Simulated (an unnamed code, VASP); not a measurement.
**K: VASP beside the unnamed code**

The input INCAR:

```
SYSTEM = K
PREC = Accurate
ENCUT = 520
EDIFF = 1E-7
ISMEAR = 0
SIGMA = 0.1
LREAL = .False.
LASPH = .True.
NELM = 60
ALGO = Fast
ISIF = 2
LWAVE = .False.
LCHARG = .False.
GGA = PS
NBANDS = 16
```

KPOINTS

```
regular mesh
0
Gamma
  10 10 6
  0 0 0
```

POSCAR

```
K
1.0
    2.4914024847     -4.0316223887      0.0318951703
    2.4914024847      4.0316223887     -0.0318951703
    0.0000000000     -0.0615569683      7.7164159563
K
2
Direct
    0.8224526861      0.1775473139      0.2466662567
    0.1775473139      0.8224526861      0.7533337433
```

Input for the unnamed code:

```yaml
crystal:
  lattice:
    - [2.4914024847, -4.0316223887, 0.0318951703]
    - [2.4914024847, 4.0316223887, -0.0318951703]
    - [0.0, -0.0615569683, 7.7164159563]
  atoms:
    - { symbol: K, position: [0.8224526861, 0.1775473139, 0.2466662567] }
    - { symbol: K, position: [0.1775473139, 0.8224526861, 0.7533337433] }
basis:
  ecutwfc: 420
kpoints:
  mp_grid: { grid: [10, 10, 6] }
hamiltonian:
  xc: pbesol
scf:
  occupations: { method: gaussian, width: 0.1 }
output:
  forces: true
  stress: true
  eigenvalues: true
```

Alike in both runs: task single point; functional PBEsol; k mesh 10 × 10 × 6; occupations gaussian, width 0.1 eV; no spin polarisation.

|  | VASP | unnamed code |
| --- | --- | --- |
| version | VASP 6.6.1 | unnamed code |
| potentials or method | VASP PAW PBE potentials, release 64 (K_sv), cutoff 520 eV | scalar-relativistic, plane waves, PAW |
| valence electrons in the cell | 18 | 18 |

```csv
,VASP,unnamed code,unnamed code less VASP
gap on the k mesh at the Fermi level (eV),none,none,-
pressure (GPa),-0.3,-0.3,+0.01
"traceless stress, the component that is largest in VASP (GPa)",-0.09,-0.09,0.000
rms of the force components (eV/Å),0.011,0.011,+0.0002
```

VASP's potentials were made for PBE, not for PBEsol. Atom by atom the forces differ by 0.000 eV/Å (rms over components). A gap of «none» marks a metal or a gap that the smearing closes.
